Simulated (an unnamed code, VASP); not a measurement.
# TaSi2 in VASP and in the unnamed code

```
Ta Si
1.0
     4.78390    0.00000    0.00000
    -2.39195    4.14298    0.00000
     0.00000    0.00000    6.57000
Ta Si
3 6
Direct
  0.50000 0.00000 0.00000
  0.50000 0.50000 0.66667
  0.00000 0.50000 0.33333
  0.15897 0.31794 0.00000
  0.84103 0.15897 0.66667
  0.68206 0.84103 0.33333
  0.84103 0.68206 0.00000
  0.15897 0.84103 0.66667
  0.31794 0.15897 0.33333
```

Alike in both runs: task electric field gradients; functional PBE; k mesh 11 × 11 × 7; occupations fermi-dirac, width 0.05 eV; no spin polarisation.

|  | VASP | unnamed code |
| --- | --- | --- |
| version | VASP 6.6.1 | unnamed code |
| potentials or method | VASP PAW PBE potentials, release 64 (Ta_pv, Si) | plane-wave PAW, scalar-relativistic |
| plane-wave cutoff (eV) | 400 | 420 |
| valence electrons in the cell | 57 | 63 |

The unnamed code gave:

| Quantity | Value |
| --- | --- |
| pressure (GPa) | 2.5 |
| traceless stress, the component that is largest in VASP (GPa) | 0.57 |
| size of Vzz on the site where it differs most (V/Å²) | 58.2 |

Q: Estimate VASP's values.

A: Pressure (GPa): 2.6; traceless stress, the component that is largest in VASP (GPa): 0.58; size of Vzz on the site where it differs most (V/Å²): 55.6.

VASP's potentials hold 57 valence electrons a cell and the unnamed code's 63, so a difference there can come from the potentials and not from the codes. The unnamed code's warnings: stress scf threshold loose.

Neither program's run includes spin-orbit coupling.

Cost of the runs:

- unnamed code: 12 s of wall time on 4 threads of an Intel Xeon Platinum 8259CL (Skylake/Cascade Lake), started by `dft run input.yaml --threads 4 --pin off --max-ram 8192MiB --backend cpu --events-out ev --progress --plain --runs-dir out`.

Each run was timed once on a shared host, so it is rough. A time includes anything else that the run computed. The unnamed code was a development build.
